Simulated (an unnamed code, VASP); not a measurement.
## Al2Cu in VASP and in the unnamed code

```
CELL_PARAMETERS angstrom
4.09764 0.00000 0.00000
0.00000 4.09764 0.00000
0.00000 0.00000 2.83928
ATOMIC_POSITIONS crystal
Al 0.50000 0.00000 0.50000
Al 0.00000 0.50000 0.50000
Cu 0.00000 0.00000 0.00000
```

Alike in both runs: functional r2SCAN; k mesh 12 × 12 × 16; occupations gaussian, width 0.1 eV; no spin polarisation.

The unnamed code relaxed the structure, and its values are those at the end. VASP's run is a single point on that final structure, the one shown.

|  | VASP | unnamed code |
| --- | --- | --- |
| version | VASP 6.6.1 | unnamed code |
| potentials or method | VASP PAW PBE potentials, release 64 (Al, Cu) | scalar-relativistic, plane waves, PAW |
| plane-wave cutoff (eV) | 520 | 500 |
| valence electrons in the cell | 17 | 25 |

```csv
,VASP,unnamed code,unnamed code less VASP
gap on the k mesh at the Fermi level (eV),none,none,-
pressure (GPa),-0.2,0.0,+0.23
```

VASP's potentials were made for PBE, not for r2SCAN. A gap of «none» marks a metal or a gap that the smearing closes. The functional is the same, so the differences come from potentials, cutoffs and numerics. VASP's potentials hold 17 valence electrons a cell and the unnamed code's 25, so a difference there can come from the potentials and not from the codes.

Run times:

- unnamed code: 58 s of wall time on 1 thread of an Intel Xeon 6975P-C (Granite Rapids), started by `dft run input.yaml --threads 1 --pin off --max-ram 2560MiB --backend cpu --events-out ev --progress --plain --runs-dir out`.

Each run was timed once on a host shared with other jobs, which can slow it. The unnamed code's time covers its whole relaxation, of 5 steps. The unnamed code was a development build. These times show the scale of the cost.
